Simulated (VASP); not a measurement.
A run of VASP 6.6.1 is set up as follows.

File INCAR:

```
SYSTEM = H2S
ALGO = Normal ; EDIFF = 1E-6
ENCUT = 1000 ; GGA_COMPAT = .FALSE.
ISIF = 2 ; ISMEAR = 0
LASPH = .TRUE. ; LCHARG = .TRUE.
LELF = .TRUE. ; LREAL = .FALSE.
LVHAR = .TRUE. ; LWAVE = .FALSE.
NBANDS = 11 ; NELM = 120
NELMDL = -8 ; PREC = Accurate
SIGMA = 0.005
```

KPOINTS

```
k-points
0
G
  1 1 1
  0 0 0
```

File POSCAR:

```
H2S
1.0
   12.3255669104      0.0000000000      0.0000000000
    0.0000000000     12.8255669104      0.0000000000
    0.0000000000      0.0000000000     13.3255669104
S H
1 2
Direct
    0.5294691500      0.5110600700      0.4594833100
    0.5162436300      0.4312875900      0.5244762600
    0.4663476000      0.5742980600      0.5158113300
```

Potentials or basis: VASP PAW LDA potentials, release 64 (S, H_h).

Launch:

```bash
$ cat potpaw_LDA.64/S/POTCAR potpaw_LDA.64/H_h/POTCAR > POTCAR
$ mpirun -np 1 vasp_gam > vasp.out
```

(1) Predict the gap between the frontier levels.

(2) What does it give for the largest force?

## Answers

(1) 5.43 eV.

(2) 0.039 eV/Å.

Cost: the LDA single point behind this (3 atoms in its input) took 3.9 min (wall time) on one MPI rank of Intel Xeon Platinum 8375C (Ice Lake). The host was shared with other jobs, which can slow a run.
